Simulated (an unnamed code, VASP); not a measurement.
## Hg: VASP beside the unnamed code

INCAR

```
SYSTEM = Hg
PREC     = Accurate       ! precision mode
ENCUT    = 520            ! plane-wave cutoff, eV
EDIFF    = 1E-6           ! SCF threshold, eV
ISMEAR   = -1             ! smearing method
SIGMA    = 0.1            ! smearing width, eV
LREAL    = .False.        ! projectors in reciprocal space
LASPH    = .True.         ! aspherical terms in the spheres
NELM     = 60             ! most SCF steps
ALGO     = Normal         ! electronic algorithm
ISIF     = 2              ! what is computed and relaxed
LWAVE    = .False.        ! write WAVECAR
LCHARG   = .False.        ! write CHGCAR
GGA      = RE             ! functional
NBANDS   = 32             ! bands
```

Contents of KPOINTS:

```
Automatic mesh
0
Gamma
  8 8 2
  0 0 0
```

Contents of POSCAR:

```
Hg
1.0
    5.3908767930      0.0000000000      0.0000000000
   -2.6954383965      4.6686362514      0.0000000000
    0.0000000000      0.0000000000     17.3397316623
Hg
4
Direct
    0.0000000000      0.0000000000      0.0000000000
    0.0000000000      0.0000000000      0.5000000000
    0.3333333333      0.6666666667      0.2500000000
    0.6666666667      0.3333333333      0.7500000000
```

Input for the unnamed code:

```yaml
crystal:
  lattice:
    - [5.390876793, 0.0, 0.0]
    - [-2.6954383965, 4.6686362514, 0.0]
    - [0.0, 0.0, 17.3397316623]
  atoms:
    - { symbol: Hg, position: [0.0, 0.0, 0.0] }
    - { symbol: Hg, position: [0.0, 0.0, 0.5] }
    - { symbol: Hg, position: [0.3333333333, 0.6666666667, 0.25] }
    - { symbol: Hg, position: [0.6666666667, 0.3333333333, 0.75] }
hamiltonian:
  xc: revpbe
  pseudopotentials:
    kind: paw
    paw:
      Hg: "pseudopotentials/Hg.paw"
basis:
  ecutwfc: 420
  fft_grid_basis: typed
kpoints:
  mp_grid: { grid: [8, 8, 2], shift: [0, 0, 0] }
magnetization:
  spin_polarized: false
scf:
  occupations: { method: fermi_dirac, width: 0.1 }
  lower_state_search: "off"
output:
  stress: true
```

Alike in both runs: task single point; functional revPBE; k mesh 8 × 8 × 2; occupations fermi-dirac, width 0.1 eV; no spin polarisation.

```csv
,VASP,unnamed code
version,VASP 6.6.1,unnamed code
potentials or method,"VASP PAW PBE potentials, release 64 (Hg)","plane waves (420 eV) with PAW, scalar-relativistic"
plane-wave cutoff (eV),520,420
valence electrons in the cell,48,80
```

```csv
,VASP,unnamed code,unnamed code less VASP
pressure (GPa),0.0,0.0,+0.02
```

VASP's potentials were made for PBE, not for revPBE. VASP's potentials hold 48 valence electrons a cell and the unnamed code's 80, so a difference there can come from the potentials and not from the codes.

Spin-orbit coupling is off throughout.

Cost of the runs:

|  | VASP | unnamed code |
| --- | --- | --- |
| wall time | not given | 7.5 s |
| run on | 1 core | 2 threads |
| processor | Intel Xeon 6975P-C (Granite Rapids) | Arm Neoverse V1 |
| launch command | `mpirun -np 1 vasp_std > vasp.out` | not recorded |

Each time is that of a single run on a host shared with other jobs, which can slow it. A run may also have computed things that aren't shown. The unnamed code was a development build. These times show the scale of the cost.
